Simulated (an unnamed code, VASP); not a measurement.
CuCl2 in VASP and in the unnamed code

```xyz
3
Lattice="4.9581 0.0000 0.0000 -2.4791 4.2938 0.0000 0.0000 0.0000 2.9254" Properties=species:S:1:pos:R:3 pbc="T T T"
Cu    0.0000    0.0000    0.0000
Cl    0.0000    2.8626    1.4627
Cl    2.4791    1.4313    1.4627
```

Change from the starting cell: species swapped into the NbAu2 type (P6/mmm, No. 191).

Alike in both runs: task single point; functional PBE; k mesh 6 × 6 × 6; occupations gaussian, width 0.1 eV; collinear spin.

|  | VASP | unnamed code |
| --- | --- | --- |
| version | VASP 6.6.1 | unnamed code |
| potentials or method | VASP PAW PBE potentials, release 64 (Cu, Cl), cutoff 520 eV | scalar-relativistic, plane waves, PAW |
| valence electrons in the cell | 25 | 33 |

```csv
,VASP,unnamed code,unnamed code less VASP
gap on the k mesh at the Fermi level (eV),none,none,-
pressure (GPa),-2.0,-1.3,+0.73
"traceless stress, the component that is largest in VASP (GPa)",-1.23,-1.19,+0.031
net moment per atom (μB),0.06,0.09,+0.025
size of the moment on the site where the two differ most (μB),0.07,0.11,+0.038
```

Site moments also hang on the region over which each program counts them. A gap of «none» marks a metal or a gap that the smearing closes. VASP's potentials hold 25 valence electrons a cell and the unnamed code's 33, so a difference there can come from the potentials and not from the codes.

How long it took:

- unnamed code: 15 s of wall time on 1 thread of an AMD EPYC 7R43 (Zen 3), started by `dft run input.yaml --threads 1 --pin off --max-ram 2048MiB --backend cpu --events-out ev --progress --plain --runs-dir out`.

Each run was timed once on a host shared with other jobs, which can slow it. A time includes anything else that the run computed. The unnamed code was a development build.
